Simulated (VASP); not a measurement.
A run of VASP 6.6.1:

File INCAR:

```
PREC = Accurate
ENCUT = 600
EDIFF = 1E-6
ISMEAR = 0
SIGMA = 0.1
LREAL = False
LASPH = True
NELM = 200
ALGO = Normal
ISIF = 2
LWAVE = False
LCHARG = False
ISPIN = 2
MAGMOM = -0.12 -0.12 3.33 0 0 0
LORBIT = 11
LMAXMIX = 4
GGA = PE
NBANDS = 40
GGA_COMPAT = False
```

KPOINTS

```
regular mesh
0
Gamma
  6 6 6
```

Contents of POSCAR:

```
Zr2CrO3
1.0
    5.6276950114      0.0000000000      0.0000000000
   -2.8138475057      4.8737268446      0.0000000000
    0.0000000000      0.0000000000      2.9973103420
Zr Cr O
2 1 3
Direct
    0.3333333333      0.6666666667      0.0000000000
    0.6666666667      0.3333333333      0.0000000000
    0.0000000000      0.0000000000      0.0000000000
    0.5000000000      0.0000000000      0.5000000000
    0.5000000000      0.5000000000      0.5000000000
    0.0000000000      0.5000000000      0.5000000000
```

Potentials or basis: VASP PAW PBE potentials, release 64 (Zr_sv, Cr_pv, O).

Launch:

```console
$ cat potpaw_PBE.64/Zr_sv/POTCAR potpaw_PBE.64/Cr_pv/POTCAR potpaw_PBE.64/O/POTCAR > POTCAR
$ mpirun -np 1 vasp_std > vasp.out
```

Hardware: 1 thread of Intel(R) Xeon(R) 6975P-C (Granite Rapids), on a shared host.

Problem. How long does it take, and how much memory?

Solution. Run time: 2.4 min on 1 thread of Intel(R) Xeon(R) 6975P-C (Granite Rapids) (shared host), peak memory 0.38 GiB. Counts: scf iterations 19, k points 28.
